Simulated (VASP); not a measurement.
Here is a VASP 6.6.1 calculation.

INCAR

```
PREC = Accurate ; ENCUT = 600
EDIFF = 1E-6 ; ISMEAR = 0
SIGMA = 0.05 ; LREAL = F
LASPH = T ; NELM = 120
ALGO = Normal ; ISIF = 2
LWAVE = F ; LCHARG = F
GGA = PE ; NBANDS = 15
GGA_COMPAT = F
```

KPOINTS

```
Automatic mesh
0
Gamma
  12 12 10
```

The input POSCAR:

```
YN
1.0
    3.4358573755      0.0000000000      0.0000000000
   -1.7179286877      2.9755397710      0.0000000000
    0.0000000000      0.0000000000      3.1140998459
Y N
1 1
Direct
    0.0000000000      0.0000000000      0.0000000000
    0.6666666667      0.3333333333      0.5000000000
```

Potentials or basis: VASP PAW PBE potentials, release 64 (Y_sv, N).

The run is started by

```console
$ cat potpaw_PBE.64/Y_sv/POTCAR potpaw_PBE.64/N/POTCAR > POTCAR
$ mpirun -np 1 vasp_std > vasp.out
```

Question: What does it give for the band gap on the k mesh?

Answer: 0.03 eV.

Question: Estimate the pressure.

Answer: -8.5 GPa.

Caveat: the cell stands under tension; semilocal functionals underestimate gaps, and a narrow one can read as zero. A k mesh can miss the band edges.

Timing: the PBE single point behind this (2 atoms in its input) needed 35 s of wall time on one MPI rank of Intel Xeon Platinum 8488C (Sapphire Rapids). The host was shared with other jobs.
